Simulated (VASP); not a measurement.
# S (Fm-3m) in VASP: notebook

S is run at these levels: PBE; tasks: single point.

All numbers are computed with VASP 6.6.1; they aren't measurements. Logs are shortened: lines on timing, memory, paths and dates and some standing lists are left out, and cuts for length are marked.

### Step 1. The cell of the first run

Symmetry: Fm-3m, No. 225, cubic system. Conventional cell: a = 3.920 Å, b = 3.920 Å, c = 3.920 Å, α = 90.00°, β = 90.00°, γ = 90.00°. Within 3.7 Å of S (site symmetry m-3m) lie 12 S at 2.77 Å.

### Step 2. Single point, PBE (volume scaled by 0.95)

INCAR

```
ALGO = Normal
EDIFF = 1E-7
ENCUT = 520
GGA = PE
ISIF = 2
ISMEAR = -1
LASPH = True
LCHARG = False
LREAL = False
LWAVE = False
NBANDS = 9
NELM = 80
PREC = Accurate
SIGMA = 0.03
```

KPOINTS

```
k-points
0
Gamma
  16 16 16
```

POSCAR

```
S
1.0
    0.0000000000      1.9601560697      1.9601560697
    1.9601560697      0.0000000000      1.9601560697
    1.9601560697      1.9601560697      0.0000000000
S
1
Direct
    0.0000000000      0.0000000000      0.0000000000
```

Potentials or basis: VASP PAW PBE potentials, release 64 (S).

Launch:

```
$ cat potpaw_PBE.64/S/POTCAR > POTCAR
$ mpirun -np 1 vasp_std > vasp.out
```

OUTCAR:

```text
EDIFF = 1E-7
   ENCUT = 520
   GGA = PE
   ISIF = 2
   ISMEAR = -1
   LASPH = True
   LREAL = False
   NELM = 80
   PREC = Accurate

 ion  position               nearest neighbor table
   1  0.000  0.000  0.000-

  LATTYP: Found a face centered cubic cell.
 ALAT       =     3.9203121394

  Lattice vectors:

 A1 = (   0.0000000000,   1.9601560697,   1.9601560697)
 A2 = (   1.9601560697,   0.0000000000,   1.9601560697)
 A3 = (   1.9601560697,   1.9601560697,   0.0000000000)

Analysis of symmetry for initial positions (statically):
=====================================================================
 Subroutine PRICEL returns:
 Original cell was already a primitive cell.

 Routine SETGRP: Setting up the symmetry group for a
 face centered cubic supercell.

 Subroutine GETGRP returns: Found 48 space group operations
 (whereof 48 operations were pure point group operations)
 out of a pool of 48 trial point group operations.

The static configuration has the point symmetry O_h .

Analysis of symmetry for dynamics (positions and initial velocities):
=====================================================================
 Subroutine PRICEL returns:
 Original cell was already a primitive cell.

 Routine SETGRP: Setting up the symmetry group for a
 face centered cubic supercell.

 Subroutine GETGRP returns: Found 48 space group operations
 (whereof 48 operations were pure point group operations)
 out of a pool of 48 trial point group operations.

The dynamic configuration has the point symmetry O_h .

 Subroutine INISYM returns: Found 48 space group operations
 (whereof 48 operations are pure point group operations),
 and found     1 'primitive' translations

----------------------------------------------------------------------------------------

                                     Primitive cell

  volume of cell :      15.0627

  direct lattice vectors                    reciprocal lattice vectors
     0.000000000  1.960156070  1.960156070    -0.255081729  0.255081729  0.255081729
     1.960156070  0.000000000  1.960156070     0.255081729 -0.255081729  0.255081729
     1.960156070  1.960156070  0.000000000     0.255081729  0.255081729 -0.255081729

  length of vectors
     2.772079298  2.772079298  2.772079298     0.441814515  0.441814515  0.441814515

  position of ions in fractional coordinates (direct lattice)
     0.000000000  0.000000000  0.000000000
[... 77 lines left out ...]
   LREAL  =      F    real-space projection
   EDIFFG = 0.1E-05   stopping-criterion for IOM
   NSW    =      0    number of steps for IOM
   IBRION =     -1    ionic relax: 0-MD 1-quasi-New 2-CG
   NFREE  =      0    steps in history (QN), initial steepest desc. (CG)
   ISIF   =      2    stress and relaxation
   ISYM   =      2    0-nonsym 1-usesym 2-fastsym
   POTIM  = 0.5000    time-step for ionic-motion
   TEBEG  =    0.0;   TEEND  =   0.0 temperature during run
   PSTRESS=    0.0 pullay stress
   NELECT =       6.0000    total number of electrons
   NUPDOWN=      -1.0000    fix difference up-down
   EMIN   =  10.00;   EMAX   =-10.00  energy-range for DOS
   EFERMI =   0.00;   METHOD = LEGACY
   ISMEAR =    -1;   SIGMA  =   0.03  broadening in eV -4-tet -1-fermi 0-gaus
   EFERMI_NEDOS =   21; number of points for ismear=-14 and -15
   IALGO  =     38    algorithm
   IMIX   =      4    mixing-type and parameters
     AMIX     =   0.40;   BMIX     =  1.00
     AMIX_MAG =   1.60;   BMIX_MAG =  1.00
  volume/ion in A,a.u.               =      15.06       101.65
  Fermi-wavevector in a.u.,A,eV,Ry     =   1.204549  2.276268 19.741225  1.450939
  Thomas-Fermi vector in A             =   2.340271
   LORBIT       =      0    0 simple, 1 ext, 2 COOP (PROOUT), +10 PAW based schemes
   GGA     = PE    functional components
   LHFCALC =     F    Hartree Fock is set to
   AEXX    =    0.0000 exact exchange contribution
   IVDW    =     0    specifies the selected vdW correction
   LEPSILON=     F    determine dielectric tensor
   LRPA    =     F    only Hartree local field effects (RPA)
 non-spin polarized calculation
  energy-cutoff  :      520.00
  volume of cell :       15.06
 maximum number of plane-waves:       416
 NGX is ok and might be reduce to    24
   NGX = 11   NGY = 11   NGZ = 11

 number of electron       6.0000001 magnetization

 Free energy of the ion-electron system (eV)
  ---------------------------------------------------
  ext. energy  EPLUGINS =         0.00000000
  ---------------------------------------------------
  free energy    TOTEN  =        -2.82548336 eV

  energy without entropy =       -2.82381818  energy(sigma->0) =       -2.82465077

 E-fermi :   8.2135     XC(G=0): -11.4173

 val. band max:        8.2111980238   @ k =  -0.3750   0.3125   0.0625
 cond. band min:       8.2362149272   @ k =  -0.3750   0.1250   0.0000
 fundamental gap:      0.0250169034
 Fermi energy:         8.2134849533

 k-point     1 :       0.0000    0.0000    0.0000
  band No.  band energies     occupation
      1      -9.0433      2.00000
      2      11.6539      0.00000
      3      11.6539      0.00000
      4      11.6539      0.00000
      5      20.3196      0.00000
      6      20.3196      0.00000
      7      20.3196      0.00000
      8      23.3727      0.00000
      9      25.8826      0.00000
[... 265 lines left out ...]
 k-point    24 :      -0.0625    0.0625    0.0000
  band No.  band energies     occupation
      1      -8.7841      2.00000
      2      10.4704      0.00000
      3      11.0529      0.00000
      4      11.6292      0.00000
      5      19.8950      0.00000
      6      20.5887      0.00000
      7      20.9506      0.00000
      8      24.0506      0.00000
      9      24.7251      0.00000

 [... further k-points ...]

------------------------ aborting loop because EDIFF is reached ----------------------------------------

  FORCE on cell =-STRESS in cart. coord.  units (eV):
  Direction    XX          YY          ZZ          XY          YZ          ZX
  --------------------------------------------------------------------------------------
  -------------------------------------------------------------------------------------
  Total        0.4240620      0.4240620      0.4240620     -0.0000000      0.0000000     -0.0000000
  in kB       45.1063834     45.1063834     45.1063834     -0.0000000      0.0000000     -0.0000000
  external PRESSURE =      45.1063834 kB  Pullay stress =       0.0000000 kB

 VOLUME and BASIS-vectors are now :
 -----------------------------------------------------------------------------
  energy-cutoff  :      520.00
  volume of cell :       15.06
      direct lattice vectors                 reciprocal lattice vectors
     0.000000000  1.960156070  1.960156070    -0.255081729  0.255081729  0.255081729
     1.960156070  0.000000000  1.960156070     0.255081729 -0.255081729  0.255081729
     1.960156070  1.960156070  0.000000000     0.255081729  0.255081729 -0.255081729

 POSITION                                       TOTAL-FORCE (eV/Angst)
 -----------------------------------------------------------------------------------
      0.00000      0.00000      0.00000         0.000000      0.000000     -0.000000
 -----------------------------------------------------------------------------------
    total drift:                                0.000000     -0.000000     -0.000000

  FREE ENERGIE OF THE ION-ELECTRON SYSTEM (eV)
  ---------------------------------------------------
  free  energy   TOTEN  =        -2.8254833633 eV

  energy  without entropy=       -2.8238181758  energy(sigma->0) =       -2.82465077
```

It took 10 s on 1 thread of Intel Xeon Platinum 8488C (Sapphire Rapids), shared host; peak memory 0.14 GiB.

What came out:

```yaml
Free_energy: -2.8255 eV
Pressure: 4.5 GPa
Band_gap_on_the_k_mesh: zero (band 3 reaches 11.65 eV, above the bottom of band 4 at 5.43 eV)
```

Caveat: the cell differs from its parent crystal (volume scaled by 0.95).

### Step 3. Single point, PBE

This run uses another cell than the first one, of 15.86 Å³/atom, 1.053 times its volume.

INCAR

```
ALGO = Normal
EDIFF = 1E-7
ENCUT = 520
GGA = PE
ISIF = 2
ISMEAR = -1
LASPH = True
LCHARG = True
LELF = True
LREAL = False
LVHAR = True
LWAVE = False
NBANDS = 9
NELM = 60
PREC = Accurate
SIGMA = 0.03
```

KPOINTS is that of step 2.

POSCAR

```
S
1.0
    0.0000000000      1.9939585068      1.9939585068
    1.9939585068      0.0000000000      1.9939585068
    1.9939585068      1.9939585068      0.0000000000
S
1
Direct
    0.0000000000      0.0000000000      0.0000000000
```

Potentials or basis: VASP PAW PBE potentials, release 64 (S).

Launch:

```
$ cat potpaw_PBE.64/S/POTCAR > POTCAR
$ mpirun -np 1 vasp_std > vasp.out
```

It took 13 s on 1 thread of Intel Xeon Platinum 8488C (Sapphire Rapids), shared host; peak memory 0.14 GiB.

It converged, with:

```yaml
Free_energy: -2.8361 eV
Pressure: -0.1 GPa
Band_gap_on_the_k_mesh: zero (band 3 reaches 10.61 eV, above the bottom of band 4 at 4.91 eV)
```

Levels at points of the mesh, in eV from the Fermi level:
| k point | band 1 | band 2 | band 3 | band 4 | band 5 | band 6 |
| --- | --- | --- | --- | --- | --- | --- |
| (0.00, 0.00, 0.00) | -16.72 | 3.16 | 3.16 | 3.16 | 12.09 | 12.09 |
| (0.50, 0.00, 0.00) | -12.63 | -7.41 | 1.87 | 1.87 | 9.43 | 11.32 |
| (0.50, 0.50, 0.00) | -10.99 | -6.42 | -0.85 | -0.85 | 5.37 | 5.89 |

### Step 4. Single point, PBE (volume scaled by 1.025)

INCAR

```
  PREC = Accurate
  ENCUT = 520
  EDIFF = 1E-6
  ISMEAR = -1
  SIGMA = 0.03
  LREAL = F
  LASPH = T
  NELM = 60
  ALGO = Normal
  ISIF = 2
  LWAVE = F
  LCHARG = F
  GGA = PE
  NBANDS = 9
```

KPOINTS

```
regular mesh
0
Gamma
  16 16 16
```

POSCAR

```
S
1.0
    0.0000000000      2.0104382500      2.0104382500
    2.0104382500      0.0000000000      2.0104382500
    2.0104382500      2.0104382500      0.0000000000
S
1
Direct
    0.0000000000      0.0000000000      0.0000000000
```

Launch:

```
$ cat potpaw_PBE.64/S/POTCAR > POTCAR
$ mpirun -np 1 vasp_std > vasp.out
```

Run time: 8.7 s. Hardware: 1 thread of Intel Xeon Platinum 8488C (Sapphire Rapids), shared host; peak memory 0.14 GiB.

The run converged. Its results:

- Free energy: -2.8335 eV
- Pressure: -2.0 GPa
- Band gap on the k mesh: zero (band 3 reaches 10.13 eV, above the bottom of band 4 at 4.66 eV)

Levels at points of the mesh, in eV from the Fermi level:
| k point | band 1 | band 2 | band 3 | band 4 | band 5 | band 6 |
| --- | --- | --- | --- | --- | --- | --- |
| (0.00, 0.00, 0.00) | -16.47 | 3.04 | 3.04 | 3.04 | 12.09 | 12.09 |
| (0.50, 0.00, 0.00) | -12.54 | -7.19 | 1.79 | 1.79 | 9.35 | 11.33 |
| (0.50, 0.50, 0.00) | -10.98 | -6.23 | -0.82 | -0.82 | 5.44 | 6.00 |

Caveat: the cell differs from its parent crystal (volume scaled by 1.025).

### Step 5. The runs side by side

```csv
cell,gap on the mesh (eV),pressure (GPa)
"a = 2.772 Å, angles 60.0°, 1 atom",none,4.5
"a = 2.820 Å, angles 60.0°, 1 atom",none,-0.1
"a = 2.843 Å, angles 60.0°, 1 atom",none,-2.0
```

Alike in all rows: task single point; level PBE; potentials or basis VASP PAW PBE potentials, release 64 (S); no spin polarisation; k mesh 16 × 16 × 16; cutoff (eV) 520; smearing fermi-dirac 0.03 eV.

Total energies depend on the potentials used, so only differences within one code and one set of settings carry meaning.
